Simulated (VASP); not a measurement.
# B12BrN11 (a cell with a defect) in VASP: notebook

B12BrN11 (a cell with a defect) is run at these levels: HSE06, r2SCAN, PBEsol; tasks: single point.

Program: VASP 6.6.1. These are calculated values, not measurements. Logs are shortened: lines on timing, memory, paths and dates and some standing lists are left out, and cuts for length are marked.

## 1. The cell of the first run

The cell holds a defect, 24 atoms: a = 5.099 Å, b = 5.099 Å, c = 7.649 Å, α = 60.00°, β = 60.00°, γ = 60.00°.

## 2. Single point, HSE06

POSCAR

```
B12BrN11
1.0
    0.0000000000      3.6057950000      3.6057950000
    3.6057950000      0.0000000000      3.6057950000
    5.4086930000      5.4086930000      0.0000000000
B N Br
12 11 1
Direct
    0.0041400000      0.0037420000      0.9952580000
    0.0011720000      0.0006370000      0.6700530000
    0.4791570000      0.4784860000      0.3164680000
    0.0049770000      0.0044070000      0.3260250000
    0.5064260000      0.5060760000      0.9913120000
    0.4686540000      0.4681640000      0.7267800000
    0.9935160000      0.4967260000      0.0043990000
    0.4890090000      0.0586140000      0.3115910000
    0.0005660000      0.4957170000      0.6688210000
    0.4972100000      0.9930000000      0.0044330000
    0.0591220000      0.4885150000      0.3115710000
    0.4962500000      0.9999880000      0.6688470000
    0.1269090000      0.1264300000      0.0819630000
    0.1289310000      0.1284400000      0.7480020000
    0.1330050000      0.1325300000      0.4101230000
    0.6227130000      0.6221860000      0.0827730000
    0.6284000000      0.6278880000      0.7516800000
    0.1335700000      0.6292610000      0.0753400000
    0.6291270000      0.1254100000      0.4143220000
    0.1165730000      0.6264810000      0.7576930000
    0.6296550000      0.1331650000      0.0753530000
    0.1260700000      0.6284910000      0.4142850000
    0.6269450000      0.1160420000      0.7577380000
    0.6187780000      0.6182640000      0.4254920000
```

INCAR.step1

```
ALGO = Normal ; EDIFF = 1E-5
ENCUT = 520 ; GGA = PE
GGA_COMPAT = False ; ISIF = 2
ISMEAR = -1 ; ISYM = 0
LASPH = True ; LCHARG = False
LREAL = False ; LWAVE = True
NBANDS = 67 ; NELECT = 96.0
NELM = 120 ; PREC = Accurate
SIGMA = 0.05
```

INCAR.step2

```
ALGO = Normal ; EDIFF = 1E-6
ENCUT = 520 ; GGA = PE
GGA_COMPAT = False ; HFSCREEN = 0.2079
ISIF = 2 ; ISMEAR = -1
ISTART = 1 ; ISYM = 0
LASPH = True ; LCHARG = False
LHFCALC = True ; LREAL = False
LWAVE = False ; NBANDS = 67
NELECT = 96.0 ; NELM = 120
PREC = Accurate ; PRECFOCK = Fast
SIGMA = 0.05
```

KPOINTS

```
Automatic mesh
0
Gamma
  1 1 1
  0.25 0.25 0.25
```

Potentials or basis: VASP PAW PBE potentials, release 64 (B, N, Br).

Launch:

```
$ cat potpaw_PBE.64/B/POTCAR potpaw_PBE.64/N/POTCAR potpaw_PBE.64/Br/POTCAR > POTCAR
$ cp INCAR.step1 INCAR
$ mpirun -np 1 vasp_std > vasp.out
$ cp INCAR.step2 INCAR
$ mpirun -np 1 vasp_std > vasp.out
```

OUTCAR:

```text
EDIFF = 1E-6
   ENCUT = 520
   GGA = PE
   HFSCREEN = 0.2079
   ISIF = 2
   ISMEAR = -1
   ISTART = 1
   ISYM = 0
   LASPH = True
   LHFCALC = True
   LREAL = False
   NELECT = 96.0
   NELM = 120
   PREC = Accurate
   PRECFOCK = Fast

 ion  position               nearest neighbor table
   1  0.004  0.004  0.995-  14 1.54  18 1.56  21 1.56  13 1.56
   2  0.001  0.001  0.670-  14 1.55  20 1.56  23 1.56  15 1.62
   3  0.479  0.478  0.316-  16 1.48  19 1.49  22 1.49  24 1.85   8 2.14  11 2.14
   4  0.005  0.004  0.326-  13 1.52  19 1.57  22 1.57  15 1.59
   5  0.506  0.506  0.991-  17 1.50  16 1.54  18 1.55  21 1.55
   6  0.469  0.468  0.727-  20 1.50  23 1.50  17 1.53  24 1.88
   7  0.994  0.497  0.004-  20 1.54  13 1.54  16 1.54  18 1.58
   8  0.489  0.059  0.312-  21 1.49  15 1.50  19 1.52  24 1.84   3 2.14
   9  0.001  0.496  0.669-  14 1.53  17 1.55  20 1.58  22 1.59
  10  0.497  0.993  0.004-  23 1.54  13 1.54  16 1.54  21 1.58
  11  0.059  0.489  0.312-  18 1.49  15 1.50  22 1.52  24 1.84   3 2.14
  12  0.496  1.000  0.669-  14 1.53  17 1.55  23 1.58  19 1.59
  13  0.127  0.126  0.082-   4 1.52   7 1.54  10 1.54   1 1.56
  14  0.129  0.128  0.748-   9 1.53  12 1.53   1 1.54   2 1.55
  15  0.133  0.133  0.410-  11 1.50   8 1.50   4 1.59   2 1.62
  16  0.623  0.622  0.083-   3 1.48   5 1.54   7 1.54  10 1.54
  17  0.628  0.628  0.752-   5 1.50   6 1.53  12 1.55   9 1.55
  18  0.134  0.629  0.075-  11 1.49   5 1.55   1 1.56   7 1.58
  19  0.629  0.125  0.414-   3 1.49   8 1.52   4 1.57  12 1.59
  20  0.117  0.626  0.758-   6 1.50   7 1.54   2 1.56   9 1.58
  21  0.630  0.133  0.075-   8 1.49   5 1.55   1 1.56  10 1.58
  22  0.126  0.628  0.414-   3 1.49  11 1.52   4 1.57   9 1.59
  23  0.627  0.116  0.758-   6 1.50  10 1.54   2 1.56  12 1.58
  24  0.619  0.618  0.425-  11 1.84   8 1.84   3 1.85   6 1.88

IMPORTANT INFORMATION: All symmetrisations will be switched off!
NOSYMM: (Re-)initialisation of all symmetry stuff for point group C_1.

----------------------------------------------------------------------------------------

                                     Primitive cell

  volume of cell :     140.6450

  direct lattice vectors                    reciprocal lattice vectors
     0.000000000  3.605795000  3.605795000    -0.138665676  0.138665676  0.138665676
     3.605795000  0.000000000  3.605795000     0.138665676 -0.138665676  0.138665676
     5.408693000  5.408693000  0.000000000     0.092443775  0.092443775 -0.092443775

  length of vectors
     5.099364192  5.099364192  7.649046995     0.240175996  0.240175996  0.160117316

  position of ions in fractional coordinates (direct lattice)
     0.004140000  0.003742000  0.995258000
     0.001172000  0.000637000  0.670053000
     0.479157000  0.478486000  0.316468000
     0.004977000  0.004407000  0.326025000
     0.506426000  0.506076000  0.991312000
     0.468654000  0.468164000  0.726780000
[... 16 lines left out ...]
     0.626945000  0.116042000  0.757738000
     0.618778000  0.618264000  0.425492000

  ion indices of the primitive-cell ions
   primitive index   ion index
                 1           1
                 2           2
                 3           3
                 4           4
                 5           5
                 6           6
[... 16 lines left out ...]
                23          23
                24          24

----------------------------------------------------------------------------------------

 KPOINTS: Automatic mesh

Automatic generation of k-mesh.
 Grid dimensions read from file:
 generate k-points for:    1    1    1

 Generating k-lattice:

  Cartesian coordinates                     Fractional coordinates (reciprocal lattice)
    -0.138665676  0.138665676  0.138665676     1.000000000  0.000000000  0.000000000
     0.138665676 -0.138665676  0.138665676     0.000000000  1.000000000  0.000000000
     0.092443775  0.092443775 -0.092443775     0.000000000  0.000000000  1.000000000

  Length of vectors
     0.240175996  0.240175996  0.160117316

  Shift w.r.t. Gamma in fractional coordinates (k-lattice)
     0.250000000  0.250000000  0.250000000

 Subroutine IBZKPT returns following result:
 ===========================================

 Found      1 irreducible k-points:

 Following reciprocal coordinates:
            Coordinates               Weight
  0.250000  0.250000  0.250000      2.000000
   k-points           NKPTS =      1   k-points in BZ     NKDIM =      2   number of bands    NBANDS=     67
   number of dos      NEDOS =    301   number of ions     NIONS =     24
   total plane-waves  NPLWV =  96000
   dimension x,y,z NGX =    40 NGY =   40 NGZ =   60
   dimension x,y,z NGXF=    80 NGYF=   80 NGZF=  120
   ions per type =              12  11   1
   NGX,Y,Z   is equivalent  to a cutoff of  13.04, 13.04, 13.04 a.u.
   NGXF,Y,Z  is equivalent  to a cutoff of  26.08, 26.08, 26.08 a.u.
 SYSTEM =  unknown system
   PREC   = accura    normal or accurate (medium, high low for compatibility)
   ISTART =      1    job   : 0-new  1-cont  2-samecut
   ICHARG =      0    charge: 1-file 2-atom 10-const
   ISPIN  =      1    spin polarized calculation?
   LNONCOLLINEAR =      F non collinear calculations
   LSORBIT =      F    spin-orbit coupling
   LASPH  =      T    aspherical Exc in radial PAW
   ENCUT  =  520.0 eV  38.22 Ry    6.18 a.u.   9.48  9.48 14.22*2*pi/ulx,y,z
   NELM   =    120;   NELMIN=  2; NELMDL=  0     # of ELM steps
   EDIFF  = 0.1E-05   stopping-criterion for ELM
   LREAL  =      F    real-space projection
   EDIFFG = 0.1E-04   stopping-criterion for IOM
   NSW    =      0    number of steps for IOM
   IBRION =     -1    ionic relax: 0-MD 1-quasi-New 2-CG
   NFREE  =      0    steps in history (QN), initial steepest desc. (CG)
   ISIF   =      2    stress and relaxation
   ISYM   =      0    0-nonsym 1-usesym 2-fastsym
   POTIM  = 0.5000    time-step for ionic-motion
   TEBEG  =    0.0;   TEEND  =   0.0 temperature during run
   PSTRESS=    0.0 pullay stress
   NELECT =      96.0000    total number of electrons
   NUPDOWN=      -1.0000    fix difference up-down
   EMIN   =  10.00;   EMAX   =-10.00  energy-range for DOS
   EFERMI =   0.00;   METHOD = LEGACY
   ISMEAR =    -1;   SIGMA  =   0.05  broadening in eV -4-tet -1-fermi 0-gaus
   EFERMI_NEDOS =   21; number of points for ismear=-14 and -15
   IALGO  =     38    algorithm
   IMIX   =      1    mixing-type and parameters
     AMIX     =   0.40;   BMIX     =  1.00
     AMIX_MAG =   1.60;   BMIX_MAG =  1.00
  volume/ion in A,a.u.               =       5.86        39.55
  Fermi-wavevector in a.u.,A,eV,Ry     =   1.441420  2.723888 28.268698  2.077691
  Thomas-Fermi vector in A             =   2.560054
   LORBIT       =      0    0 simple, 1 ext, 2 COOP (PROOUT), +10 PAW based schemes
   GGA     = PE    functional components
   LHFCALC =     T    Hartree Fock is set to
   PRECFOCK=fast      Normal, Fast or Accurate (Low or Medium for compatibility)
   ENCUT4O =  -1.0   cutoff for four orbital integrals eV
   NKREDX  =     1    reduce k-point grid by
   NKREDY  =     1    reduce k-point grid by
   NKREDZ  =     1    reduce k-point grid by
   AEXX    =    0.2500 exact exchange contribution
   HFSCREEN=    0.2079 screening length (either q_TF or 0.3 A-1)
   HFSCREENC=   0.2079 screening length for correlation (either q_TF or 0.3 A-1)
   ENCUTFOCK=  -1.0 apply spherical cutoff to Coloumb kernel
   IVDW    =     0    specifies the selected vdW correction
   LEPSILON=     F    determine dielectric tensor
   LRPA    =     F    only Hartree local field effects (RPA)
 non-spin polarized calculation
  energy-cutoff  :      520.00
  volume of cell :      140.65
 maximum number of plane-waves:      3786
 NGX is ok and might be reduce to    40

 number of electron      95.9999998 magnetization

 Free energy of the ion-electron system (eV)
  ---------------------------------------------------
  ext. energy  EPLUGINS =         0.00000000
  ---------------------------------------------------
  free energy    TOTEN  =      -241.38061873 eV

  energy without entropy =     -241.38061873  energy(sigma->0) =     -241.38061873

 E-fermi :   8.4373     XC(G=0): -10.5855

 val. band max:        7.1682553876   @ k =   0.2500   0.2500   0.2500
 cond. band min:      13.2157872277   @ k =   0.2500   0.2500   0.2500
 fundamental gap:      6.0475318401
 Fermi energy:         8.4373240065

 k-point     1 :       0.2500    0.2500    0.2500
  band No.  band energies     occupation
      1     -15.1250      2.00000
      2     -12.5621      2.00000
      3     -12.1217      2.00000
      4     -11.6436      2.00000
      5     -10.7569      2.00000
      6     -10.6038      2.00000
[... 52 lines left out ...]
     59      18.4058      0.00000
     60      18.6560      0.00000
 [bands above 60 left out]

------------------------ aborting loop because EDIFF is reached ----------------------------------------

  FORCE on cell =-STRESS in cart. coord.  units (eV):
  Direction    XX          YY          ZZ          XY          YZ          ZX
  --------------------------------------------------------------------------------------
  -------------------------------------------------------------------------------------
  Total        9.4725078      9.4697850     -0.0352350    -14.4192078      2.3035307      2.3050552
  in kB      107.9073837    107.8763660     -0.4013849   -164.2584009     26.2409891     26.2583556
  external PRESSURE =      71.7941216 kB  Pullay stress =       0.0000000 kB

 VOLUME and BASIS-vectors are now :
 -----------------------------------------------------------------------------
  energy-cutoff  :      520.00
  volume of cell :      140.65
      direct lattice vectors                 reciprocal lattice vectors
     0.000000000  3.605795000  3.605795000    -0.138665676  0.138665676  0.138665676
     3.605795000  0.000000000  3.605795000     0.138665676 -0.138665676  0.138665676
     5.408693000  5.408693000  0.000000000     0.092443775  0.092443775 -0.092443775

 POSITION                                       TOTAL-FORCE (eV/Angst)
 -----------------------------------------------------------------------------------
      5.39654      5.39797      0.02842         0.013640      0.016107      0.009122
      3.62641      3.62834      0.00652         0.043534      0.035839     -0.009779
      3.43700      3.43942      3.45306         0.126128      0.121680      0.111394
      1.77926      1.78132      0.03384        -0.015518     -0.013036     -0.001444
      7.18651      7.18777      3.65087         0.000586      0.011511      0.052661
      5.61903      5.62080      3.37797        -0.066118     -0.061737      0.077064
[... 16 lines left out ...]
      4.51680      6.35901      2.67906         0.073654     -0.022826     -0.007537
      4.53069      4.53254      4.46052        -0.061714     -0.060829      0.124288
 -----------------------------------------------------------------------------------
    total drift:                               -0.000170     -0.000097      0.000556

  FREE ENERGIE OF THE ION-ELECTRON SYSTEM (eV)
  ---------------------------------------------------
  free  energy   TOTEN  =      -241.3806187298 eV

  energy  without entropy=     -241.3806187298  energy(sigma->0) =     -241.38061873
```

Run time: 2.5 min. Hardware: 1 thread of Intel Xeon 8481C, shared host; peak memory 0.41 GiB.

What came out:

- Free energy: -241.3806 eV
- Largest force: 0.208 eV/Å

Forces on the atoms (eV/Å):
```
B    0.014  0.016  0.009
B    0.044  0.036 -0.010
B    0.126  0.122  0.111
B   -0.016 -0.013 -0.001
B    0.001  0.012  0.053
B   -0.066 -0.062  0.077
B   -0.002 -0.031  0.016
B   -0.022  0.057 -0.093
B    0.030  0.020 -0.024
B   -0.030 -0.005  0.017
B    0.059 -0.021 -0.093
B    0.025  0.027 -0.021
N    0.009  0.010 -0.008
N   -0.016 -0.012 -0.011
N   -0.026 -0.020  0.103
N   -0.006 -0.008 -0.077
N    0.016  0.017 -0.119
N    0.000  0.069 -0.026
N   -0.021 -0.185  0.010
N   -0.023  0.077 -0.013
N    0.066  0.003 -0.026
N   -0.174 -0.025  0.010
N    0.074 -0.023 -0.008
Br  -0.062 -0.061  0.124
```

Caveat: the k points lie up to 1.51 Å⁻¹ apart, too coarse for converged energies, forces and pressures; the cell carries a net charge on a neutralising background, which shifts energy and pressure; the cell is charged against a uniform background, so pressure and absolute levels hang on convention; the PAW data sets were made with another functional, which shifts forces and pressure a little.

## 3. Single point, r2SCAN

POSCAR is that of step 2.

INCAR.step1

```
SYSTEM = B12BrN11
PREC = Accurate ; ENCUT = 580
ISMEAR = -1 ; SIGMA = 0.05
LREAL = .FALSE. ; LASPH = .TRUE.
NELM = 120 ; NELECT = 96.0
ISYM = 0 ; NBANDS = 67
GGA = PE ; ALGO = Normal
EDIFF = 1E-5 ; LWAVE = .TRUE.
LCHARG = .FALSE. ; GGA_COMPAT = .FALSE.
```

INCAR.step2

```
SYSTEM = B12BrN11
PREC = Accurate ; ENCUT = 580
EDIFF = 1E-6 ; ISMEAR = -1
SIGMA = 0.05 ; LREAL = .FALSE.
LASPH = .TRUE. ; NELM = 120
ALGO = Normal ; ISIF = 2
LWAVE = .FALSE. ; LCHARG = .FALSE.
METAGGA = R2SCAN ; LMIXTAU = .TRUE.
NELECT = 96.0 ; ISYM = 0
NBANDS = 67 ; ISTART = 1
GGA_COMPAT = .FALSE.
```

KPOINTS is that of step 2.

Potentials or basis: VASP PAW PBE potentials, release 64 (B, N, Br).

Launch:

```
$ cat potpaw_PBE.64/B/POTCAR potpaw_PBE.64/N/POTCAR potpaw_PBE.64/Br/POTCAR > POTCAR
$ cp INCAR.step1 INCAR
$ mpirun -np 1 vasp_std > vasp.out
$ cp INCAR.step2 INCAR
$ mpirun -np 1 vasp_std > vasp.out
```

It took 1.8 min on 1 thread of Intel Xeon 8481C, shared host; peak memory 0.32 GiB.

Results (log left out):

```
Free energy   : -238.3728 eV
Largest force : 0.243 eV/Å
```

Forces on the atoms (eV/Å):
```
B   -0.001  0.001  0.028
B    0.048  0.041 -0.019
B    0.141  0.136  0.144
B   -0.033 -0.031  0.017
B   -0.023 -0.012  0.102
B   -0.111 -0.107  0.079
B   -0.022 -0.058  0.013
B   -0.066  0.062 -0.067
B    0.017  0.028 -0.036
B   -0.058 -0.025  0.015
B    0.064 -0.065 -0.066
B    0.034  0.015 -0.033
N    0.031  0.033 -0.029
N   -0.014 -0.011  0.000
N   -0.024 -0.018  0.095
N    0.010  0.008 -0.085
N    0.036  0.037 -0.142
N    0.043  0.107 -0.053
N   -0.016 -0.198  0.004
N   -0.017  0.110 -0.015
N    0.105  0.047 -0.053
N   -0.188 -0.021  0.005
N    0.107 -0.016 -0.009
Br  -0.064 -0.063  0.103
```

Levels at points of the mesh, in eV from the Fermi level:
| k point | band 45 | band 46 | band 47 | band 48 | band 49 | band 50 | band 51 | band 52 |
| --- | --- | --- | --- | --- | --- | --- | --- | --- |
| (0.25, 0.25, 0.25) | -2.56 | -2.40 | -1.57 | -1.25 | 3.84 | 5.26 | 6.26 | 6.31 |

Caveat: the k points lie up to 1.51 Å⁻¹ apart, too coarse for converged energies, forces and pressures; the cell carries a net charge on a neutralising background, which shifts energy and pressure; the cell is charged against a uniform background, so pressure and absolute levels hang on convention; the PAW data sets were made with another functional, which shifts forces and pressure a little.

[end of part 1 of 2]
